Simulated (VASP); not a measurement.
GaCuSe2:

```
CELL_PARAMETERS angstrom
3.93071 0.00000 0.00000
0.00000 3.93071 0.00000
0.00000 0.00000 5.64215
ATOMIC_POSITIONS crystal
Cu 0.00000 0.00000 0.00000
Se 0.00000 0.50000 0.24278
Se 0.50000 0.00000 0.75722
Ga 0.50000 0.50000 0.50000
```

Base run:

| Property | Result |
| --- | --- |
| Program | VASP 6.6.1 |
| Functional | PBE |
| Potentials or basis | VASP PAW PBE potentials, release 64 (Cu, Se, Ga_d) |
| Cutoff | 600 eV |
| k mesh | 6 × 6 × 4 |
| Occupations | fermi-dirac, width 0.02 eV |
| Spin | no spin polarisation |

Its results: band gap on the k mesh zero (filled and empty bands touch); pressure 2.8 GPa.

The run is repeated on the same cell with these changes: functional from PBE to r2SCAN; cutoff from 600 eV to 660 eV. What comes out?

Band gap on the k mesh 0.22 eV; pressure 0.0 GPa.

Caveats: semilocal functionals underestimate gaps, and a narrow one can read as zero; the PAW data sets were made with another functional, which shifts forces and pressure a little (at least some runs).

A k mesh can miss the band edges.

Wall times with 4 atoms in the input: PBE single point, 1.9 min; r2SCAN single point, 7 min. They ran on one MPI rank of Intel Xeon 8259CL. Launch command: `mpirun -np 1 vasp_std > vasp.out`. Each time covers all that its run computed. The hosts were shared with other jobs, which can slow a run.
